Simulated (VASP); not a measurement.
A run of VASP 6.6.1 is set up as follows.

File INCAR:

```
  ALGO = Normal
  DIPOL = 0.5 0.5 0.287
  EDIFF = 1E-6
  ENCUT = 400
  GGA = PE
  GGA_COMPAT = False
  IDIPOL = 3
  ISIF = 2
  ISMEAR = 0
  IVDW = 12
  LASPH = True
  LCHARG = False
  LDIPOL = True
  LREAL = False
  LWAVE = False
  NBANDS = 18
  NELM = 120
  NELMDL = -8
  PREC = Accurate
  SIGMA = 0.05
```

File KPOINTS:

```
k-points
0
Gamma
  6 6 1
```

File POSCAR:

```
InAsH2
1.0
    4.3353547912      0.0000000000      0.0000000000
   -2.1676773956      3.7545273836      0.0000000000
    0.0000000000      0.0000000000     18.6695326066
In As H
1 1 2
Direct
    0.3333333333      0.6666666667      0.2501151317
    0.6666666667      0.3333333333      0.2142528195
   -0.1332070910      0.0000000000      0.3427794761
    0.1332070910      0.0000000000      0.3427794761
```

Potentials or basis: VASP PAW PBE potentials, release 64 (In_d, As, H).

The run is started by

```sh
$ cat potpaw_PBE.64/In_d/POTCAR potpaw_PBE.64/As/POTCAR potpaw_PBE.64/H/POTCAR > POTCAR
$ mpirun -np 1 vasp_std > vasp.out
```

(1) Predict the band gap on the k mesh.

(2) Estimate the largest force.

(3) Estimate the dispersion energy per atom.

## Answers

(1) 0.89 eV.

(2) 3.911 eV/Å.

(3) -0.108 eV.

Caveat: spin-orbit coupling is left out, which moves the levels of the heavy elements.

Run time: the PBE+D3(BJ) single point behind this (4 atoms in its input) took 2.5 min on one MPI rank of Intel Xeon 8481C. The host was shared, so the time is rough.
